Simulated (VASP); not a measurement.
Set up this calculation in VASP 6.6.1, as the native input.

* Task: single point
* Functional: PBEsol
* Potentials or basis: VASP PAW PBE potentials, release 64 (As)
* Cutoff: 500 eV
* k mesh: 15 × 15 × 14
* Occupations: fermi-dirac, width 0.1 eV
* Spin: no spin polarisation
* Dipole correction: no
* Further INCAR settings: ALGO = Normal; EDIFF = 1e-06; NBANDS = 8

The structure of As lies in POSCAR:

```
As
1.0
    2.8574010262      0.0000000000      0.0000000000
   -1.4287005131      2.4745818775      0.0000000000
    0.0000000000      0.0000000000      2.6787430261
As
1
Direct
    0.0000000000      0.0000000000      0.0000000000
```

This isn't the form of As at room conditions, which is rhombohedral.

The input as run:

INCAR

```
SYSTEM = As
ALGO = Normal
EDIFF = 1E-6
ENCUT = 500
GGA = PS
GGA_COMPAT = .FALSE.
ISIF = 2
ISMEAR = -1
LASPH = .TRUE.
LCHARG = .FALSE.
LREAL = .FALSE.
LWAVE = .FALSE.
NBANDS = 8
NELM = 120
PREC = Accurate
SIGMA = 0.1
```

KPOINTS

```
k-points
0
G
  15 15 14
  0 0 0
```

Potentials or basis: VASP PAW PBE potentials, release 64 (As).

Command:

```bash
$ cat potpaw_PBE.64/As/POTCAR > POTCAR
$ mpirun -np 1 vasp_std > vasp.out
```

Results of the run:

```
Pressure               : 1.4 GPa
Band gap on the k mesh : zero (an odd number of electrons rules out a gap without spin polarisation)
```

Caveat: the PAW data sets were made with another functional, which shifts forces and pressure a little; an odd number of electrons without spin polarisation forces a metal; a magnetic or distorted state may lie lower.

It took 13 s on 1 thread of Intel Xeon 8481C (shared host), peak memory 0.15 GiB.
